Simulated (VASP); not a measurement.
# HfBe2Si2 (P6/mmm) in VASP: a series of runs, part 2 of 2

VASP 6.6.1. The steps go on from the part before.

## 5. Single point, PBE

This run uses another cell than the first one, of 14.97 Å³/atom.

The input, INCAR:

```
PREC = Accurate
ENCUT = 600
EDIFF = 1E-6
ISMEAR = 0
SIGMA = 0.1
LREAL = F
LASPH = T
NELM = 120
ALGO = Normal
ISIF = 2
LWAVE = F
LCHARG = F
GGA = PE
NBANDS = 19
GGA_COMPAT = F
```

The input, KPOINTS:

```
regular mesh
0
Gamma
  12 12 10
```

The input, POSCAR:

```
HfBe2Si2
1.0
    4.5571208729      0.0000000000      0.0000000000
   -2.2785604364      3.9465824440      0.0000000000
    0.0000000000      0.0000000000      4.1619191526
Hf Be Si
1 2 2
Direct
    0.0000000000      0.0000000000      0.5000000000
    0.3333333333      0.6666666667      0.5000000000
    0.6666666667      0.3333333333      0.5000000000
    0.3333333333      0.6666666667      0.0000000000
    0.6666666667      0.3333333333      0.0000000000
```

Potentials or basis: VASP PAW PBE potentials, release 64 (Hf_pv, Be, Si).

Started as:

```sh
$ cat potpaw_PBE.64/Hf_pv/POTCAR potpaw_PBE.64/Be/POTCAR potpaw_PBE.64/Si/POTCAR > POTCAR
$ mpirun -np 1 vasp_std > vasp.out
```

OUTCAR:

```text
PREC = Accurate
   ENCUT = 600
   EDIFF = 1E-6
   ISMEAR = 0
   LREAL = F
   LASPH = T
   NELM = 120
   ISIF = 2
   GGA = PE

 ion  position               nearest neighbor table
   1  0.000  0.000  0.500-   2 2.63   3 2.63   2 2.63   3 2.63   3 2.63   2 2.63   4 3.35   5 3.35
                             4 3.35   5 3.35   4 3.35   5 3.35   5 3.35   4 3.35   5 3.35   5 3.35
   2  0.333  0.667  0.500-   4 2.08   4 2.08   1 2.63   1 2.63   1 2.63
   3  0.667  0.333  0.500-   5 2.08   5 2.08   1 2.63   1 2.63   1 2.63
   4  0.333  0.667  0.000-   2 2.08   2 2.08   5 2.63   5 2.63   5 2.63   1 3.35   1 3.35   1 3.35
                             1 3.35   1 3.35   1 3.35
   5  0.667  0.333  0.000-   3 2.08   3 2.08   4 2.63   4 2.63   4 2.63   1 3.35   1 3.35   1 3.35
                             1 3.35   1 3.35   1 3.35

  LATTYP: Found a hexagonal cell.
 ALAT       =     4.5571208729
 C/A-ratio  =     0.9132782010

  Lattice vectors:

 A1 = (   4.5571208729,   0.0000000000,   0.0000000000)
 A2 = (  -2.2785604364,   3.9465824440,   0.0000000000)
 A3 = (   0.0000000000,   0.0000000000,   4.1619191526)

Analysis of symmetry for initial positions (statically):
=====================================================================
 Subroutine PRICEL returns:
 Original cell was already a primitive cell.

 Routine SETGRP: Setting up the symmetry group for a
 hexagonal supercell.

 Subroutine GETGRP returns: Found 24 space group operations
 (whereof 24 operations were pure point group operations)
 out of a pool of 24 trial point group operations.

The static configuration has the point symmetry D_6h.

Analysis of symmetry for dynamics (positions and initial velocities):
=====================================================================
 Subroutine PRICEL returns:
 Original cell was already a primitive cell.

 Routine SETGRP: Setting up the symmetry group for a
 hexagonal supercell.

 Subroutine GETGRP returns: Found 24 space group operations
 (whereof 24 operations were pure point group operations)
 out of a pool of 24 trial point group operations.

The dynamic configuration has the point symmetry D_6h.

 Subroutine INISYM returns: Found 24 space group operations
 (whereof 24 operations are pure point group operations),
 and found     1 'primitive' translations

----------------------------------------------------------------------------------------

                                     Primitive cell

  volume of cell :      74.8523

  direct lattice vectors                    reciprocal lattice vectors
     4.557120873  0.000000000  0.000000000     0.219436795  0.126691893  0.000000000
    -2.278560436  3.946582444  0.000000000     0.000000000  0.253383786  0.000000000
     0.000000000  0.000000000  4.161919153     0.000000000  0.000000000  0.240273769

  length of vectors
     4.557120873  4.557120873  4.161919153     0.253383786  0.253383786  0.240273769

  position of ions in fractional coordinates (direct lattice)
     0.000000000  0.000000000  0.500000000
     0.333333333  0.666666667  0.500000000
     0.666666667  0.333333333  0.500000000
     0.333333333  0.666666667  0.000000000
     0.666666667  0.333333333  0.000000000

  ion indices of the primitive-cell ions
   primitive index   ion index
                 1           1
[... 33 lines left out ...]
  0.000000  0.000000  0.000000      1.000000
  0.083333 -0.000000  0.000000      6.000000
  0.166667  0.000000  0.000000      6.000000
  0.250000 -0.000000  0.000000      6.000000
  0.333333  0.000000  0.000000      6.000000
  0.416667  0.000000  0.000000      6.000000
[... 16 lines left out ...]
  0.250000 -0.000000  0.100000     12.000000
  0.333333  0.000000  0.100000     12.000000
 [... further k-points ...]
   k-points           NKPTS =    114   k-points in BZ     NKDIM =    114   number of bands    NBANDS=     19
   number of dos      NEDOS =    301   number of ions     NIONS =      5
   total plane-waves  NPLWV =  46656
   dimension x,y,z NGX =    36 NGY =   36 NGZ =   36
   dimension x,y,z NGXF=    72 NGYF=   72 NGZF=   72
   ions per type =               1   2   2
   NGX,Y,Z   is equivalent  to a cutoff of  13.13, 13.13, 14.38 a.u.
   NGXF,Y,Z  is equivalent  to a cutoff of  26.27, 26.27, 28.76 a.u.
 SYSTEM =  unknown system
   PREC   = accura    normal or accurate (medium, high low for compatibility)
   ISTART =      0    job   : 0-new  1-cont  2-samecut
   ICHARG =      2    charge: 1-file 2-atom 10-const
   ISPIN  =      1    spin polarized calculation?
   LNONCOLLINEAR =      F non collinear calculations
   LSORBIT =      F    spin-orbit coupling
   LASPH  =      T    aspherical Exc in radial PAW
   ENCUT  =  600.0 eV  44.10 Ry    6.64 a.u.   9.10  9.10  8.31*2*pi/ulx,y,z
   NELM   =    120;   NELMIN=  2; NELMDL= -5     # of ELM steps
   EDIFF  = 0.1E-05   stopping-criterion for ELM
   LREAL  =      F    real-space projection
   EDIFFG = 0.1E-04   stopping-criterion for IOM
   NSW    =      0    number of steps for IOM
   IBRION =     -1    ionic relax: 0-MD 1-quasi-New 2-CG
   NFREE  =      0    steps in history (QN), initial steepest desc. (CG)
   ISIF   =      2    stress and relaxation
   ISYM   =      2    0-nonsym 1-usesym 2-fastsym
   POTIM  = 0.5000    time-step for ionic-motion
   TEBEG  =    0.0;   TEEND  =   0.0 temperature during run
   PSTRESS=    0.0 pullay stress
   NELECT =      22.0000    total number of electrons
   NUPDOWN=      -1.0000    fix difference up-down
   EMIN   =  10.00;   EMAX   =-10.00  energy-range for DOS
   EFERMI =   0.00;   METHOD = LEGACY
   ISMEAR =     0;   SIGMA  =   0.10  broadening in eV -4-tet -1-fermi 0-gaus
   EFERMI_NEDOS =   21; number of points for ismear=-14 and -15
   IALGO  =     38    algorithm
   IMIX   =      4    mixing-type and parameters
     AMIX     =   0.40;   BMIX     =  1.00
     AMIX_MAG =   1.60;   BMIX_MAG =  1.00
  volume/ion in A,a.u.               =      14.97       101.03
  Fermi-wavevector in a.u.,A,eV,Ry     =   1.088464  2.056898 16.119545  1.184753
  Thomas-Fermi vector in A             =   2.224646
   LORBIT       =      0    0 simple, 1 ext, 2 COOP (PROOUT), +10 PAW based schemes
   GGA     = PE    functional components
   LHFCALC =     F    Hartree Fock is set to
   AEXX    =    0.0000 exact exchange contribution
   IVDW    =     0    specifies the selected vdW correction
   LEPSILON=     F    determine dielectric tensor
   LRPA    =     F    only Hartree local field effects (RPA)
 non-spin polarized calculation
 Gauss-broadening in eV      SIGMA  =   0.10
  energy-cutoff  :      600.00
  volume of cell :       74.85
 maximum number of plane-waves:      2524
   NGX = 19   NGY = 19   NGZ = 17

 number of electron      22.0000002 magnetization

 Free energy of the ion-electron system (eV)
  ---------------------------------------------------
  ext. energy  EPLUGINS =         0.00000000
  ---------------------------------------------------
  free energy    TOTEN  =       -25.49925250 eV

  energy without entropy =      -25.48567917  energy(sigma->0) =      -25.49246583

 E-fermi :   6.5473     XC(G=0): -10.5707

 val. band max:        6.5395962415   @ k =   0.1667   0.0833   0.3000
 cond. band min:       6.5500793449   @ k =   0.0833  -0.0000   0.3000
 fundamental gap:      0.0104831034
 Fermi energy:         6.5473348647

 k-point     1 :       0.0000    0.0000    0.0000
  band No.  band energies     occupation
      1     -24.9309      2.00000
      2     -24.7368      2.00000
      3     -24.7368      2.00000
      4      -5.0642      2.00000
      5       2.0223      2.00000
      6       2.1119      2.00000
[... 505 lines left out ...]
      6       1.8873      2.00000
[... 11 lines left out ...]
     18      11.6970      0.00000
     19      11.9475      0.00000

 [... further k-points ...]

------------------------ aborting loop because EDIFF is reached ----------------------------------------

  FORCE on cell =-STRESS in cart. coord.  units (eV):
  Direction    XX          YY          ZZ          XY          YZ          ZX
  --------------------------------------------------------------------------------------
  -------------------------------------------------------------------------------------
  Total       -0.0843306     -0.0843306     -0.0350258     -0.0000000      0.0000000      0.0000000
  in kB       -1.8050549     -1.8050549     -0.7497092     -0.0000000      0.0000000      0.0000000
  external PRESSURE =      -1.4532730 kB  Pullay stress =       0.0000000 kB

 VOLUME and BASIS-vectors are now :
 -----------------------------------------------------------------------------
  energy-cutoff  :      600.00
  volume of cell :       74.85
      direct lattice vectors                 reciprocal lattice vectors
     4.557120873  0.000000000  0.000000000     0.219436795  0.126691893  0.000000000
    -2.278560436  3.946582444  0.000000000     0.000000000  0.253383786  0.000000000
     0.000000000  0.000000000  4.161919153     0.000000000  0.000000000  0.240273769

 POSITION                                       TOTAL-FORCE (eV/Angst)
 -----------------------------------------------------------------------------------
      0.00000      0.00000      2.08096         0.000000      0.000000      0.000000
     -0.00000      2.63105      2.08096         0.000000      0.000000      0.000000
      2.27856      1.31553      2.08096        -0.000000     -0.000000      0.000000
     -0.00000      2.63105      0.00000         0.000000      0.000000      0.000000
      2.27856      1.31553      0.00000         0.000000     -0.000000      0.000000
 -----------------------------------------------------------------------------------
    total drift:                                0.000000     -0.000000     -0.000000

  FREE ENERGIE OF THE ION-ELECTRON SYSTEM (eV)
  ---------------------------------------------------
  free  energy   TOTEN  =       -25.4992524962 eV

  energy  without entropy=      -25.4856791727  energy(sigma->0) =      -25.49246583
```

stdout:

```text
POSCAR found type information on POSCAR HfBeSi
 POSCAR found :  3 types and       5 ions
 scaLAPACK will be used
 LDA part: xc-table for (Slater+PW92), standard interpolation
 POSCAR, INCAR and KPOINTS ok, starting setup
 FFT: planning ... GRIDC
 FFT: planning ... GRID_SOFT
 FFT: planning ... GRID
 WAVECAR not read
 entering main loop
```

Wall time 1.9 min (1 thread of Intel Xeon Platinum 8259CL at 2.50GHz (Skylake/Cascade Lake), shared host); peak memory 0.35 GiB.

What came out:

- Free energy: -25.4993 eV
- Pressure: -0.1 GPa
- Band gap on the k mesh: zero (bands 11 and 12 overlap by 1.73 eV)

Stress tensor (GPa, compression positive):
```
-0.18  0.00  0.00
 0.00 -0.18  0.00
 0.00  0.00 -0.07
```

Caveat: spin-orbit coupling is left out, which moves the levels of the heavy elements.

## 6. The runs side by side

| task | cell | k mesh | cutoff (eV) | gap on the mesh (eV) | pressure (GPa) | relaxed volume (Å³/atom) |
| --- | --- | --- | --- | --- | --- | --- |
| relaxation of cell and atoms | relaxed from a = 3.991, b = 3.991, c = 5.608 Å, angles 90.0, 90.0, 120.0°, 5 atoms | 6 × 6 × 4 | 600 | none | 0.0 | 14.96 |
| single point | a = 4.557, b = 4.557, c = 4.162 Å, angles 90.0, 90.0, 120.0°, 5 atoms | 12 × 12 × 10 | 520 | none | -0.2 | - |
| relaxation of cell and atoms | relaxed from a = 4.493, b = 4.493, c = 4.277 Å, angles 90.0, 90.0, 120.0°, 5 atoms | 12 × 12 × 10 | 600 | none | 0.0 | 14.94 |
| single point | a = 4.557, b = 4.557, c = 4.162 Å, angles 90.0, 90.0, 120.0°, 5 atoms | 12 × 12 × 10 | 600 | none | -0.1 | - |

Alike in all rows: level PBE; potentials or basis VASP PAW PBE potentials, release 64 (Hf_pv, Be, Si); no spin polarisation; smearing gaussian 0.1 eV.

Caveats: spin-orbit coupling is left out, which moves the levels of the heavy elements; a cell axis changed by over 15 % at a fixed basis, so the end point is rough (at least some runs).

Total energies depend on the potentials used, so only differences within one code and one set of settings carry meaning.

The gap in the log of VASP goes by the Fermi energy; the results here count the filled bands.